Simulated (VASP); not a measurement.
Write the native input for VASP 6.6.1 that does the following.

- Task: single point
- Functional: LDA
- Potentials or basis: VASP PAW LDA potentials, release 64 (Sr_sv, Ti_sv, O)
- Cutoff: 600 eV
- k mesh: 8 × 8 × 8
- Occupations: gaussian, width 0.02 eV
- Spin: no spin polarisation
- Dipole correction: no
- Further INCAR settings: ALGO = Normal; EDIFF = 1e-06; NBANDS = 28

The structure of SrTiO3 lies in POSCAR:

```
SrTiO3
1.0
    3.9670933073      0.0000000000      0.0000000000
    0.0000000000      3.9670933073      0.0000000000
    0.0000000000      0.0000000000      3.9670933073
Sr Ti O
1 1 3
Direct
    0.0000000000      0.0000000000      0.0000000000
    0.5000000000      0.5000000000      0.5000000000
    0.5000000000      0.0000000000      0.5000000000
    0.5000000000      0.5000000000      0.0000000000
    0.0000000000      0.5000000000      0.5000000000
```

The input as run:

INCAR

```
ALGO     = Normal         # electronic algorithm
EDIFF    = 1E-6           # SCF threshold, eV
ENCUT    = 600            # plane-wave cutoff, eV
GGA      = CA             # functional
GGA_COMPAT= F            
ISIF     = 2              # what is computed and relaxed
ISMEAR   = 0              # smearing method
LASPH    = T              # aspherical terms in the spheres
LCHARG   = F              # write CHGCAR
LREAL    = F              # projectors in reciprocal space
LWAVE    = F              # write WAVECAR
NBANDS   = 28             # bands
NELM     = 120            # most SCF steps
PREC     = Accurate       # precision mode
SIGMA    = 0.02           # smearing width, eV
```

KPOINTS

```
k-points
0
Gamma
  8 8 8
```

Potentials or basis: VASP PAW LDA potentials, release 64 (Sr_sv, Ti_sv, O).

Command:

```bash
$ cat potpaw_LDA.64/Sr_sv/POTCAR potpaw_LDA.64/Ti_sv/POTCAR potpaw_LDA.64/O/POTCAR > POTCAR
$ mpirun -np 1 vasp_std > vasp.out
```

Results of the run:

```yaml
Pressure: -13.8 GPa
Band_gap_on_the_k_mesh: 1.67 eV (least direct gap 2.05 eV)
```

Caveat: the cell stands under tension.

It took 39 s on 1 thread of Intel Xeon 8481C (shared host), peak memory 0.21 GiB.
